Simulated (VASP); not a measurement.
Write the native input for VASP 6.6.1 that does the following.

```
Task                   : single point
Functional             : PBE
Potentials or basis    : VASP PAW PBE potentials, release 64 (Ga_d, P)
Cutoff                 : 500 eV
k mesh                 : 8 × 8 × 8
Occupations            : gaussian, width 0.02 eV
Spin                   : no spin polarisation
Dipole correction      : no
Further INCAR settings : ALGO = Normal; EDIFF = 1e-06; NBANDS = 16
```

The structure of GaP lies in POSCAR:

```
GaP
1.0
    0.0000000000      2.7529840984      2.7529840984
    2.7529840984      0.0000000000      2.7529840984
    2.7529840984      2.7529840984      0.0000000000
Ga P
1 1
Direct
    0.0000000000      0.0000000000      0.0000000000
    0.7500000000      0.7500000000      0.7500000000
```

One way to write it, as run:

INCAR

```
SYSTEM = GaP
PREC = Accurate
ENCUT = 500
EDIFF = 1E-6
ISMEAR = 0
SIGMA = 0.02
LREAL = .FALSE.
LASPH = .TRUE.
NELM = 120
ALGO = Normal
ISIF = 2
LWAVE = .FALSE.
LCHARG = .FALSE.
GGA = PE
NBANDS = 16
GGA_COMPAT = .FALSE.
```

KPOINTS

```
regular mesh
0
G
  8 8 8
  0 0 0
```

Potentials or basis: VASP PAW PBE potentials, release 64 (Ga_d, P).

Run with:

```sh
$ cat potpaw_PBE.64/Ga_d/POTCAR potpaw_PBE.64/P/POTCAR > POTCAR
$ mpirun -np 1 vasp_std > vasp.out
```

It gave:

- Pressure: -0.1 GPa
- Band gap on the k mesh: 1.58 eV

Run time: 14 s on 1 thread of Intel Xeon 8481C (shared host), peak memory 0.16 GiB.
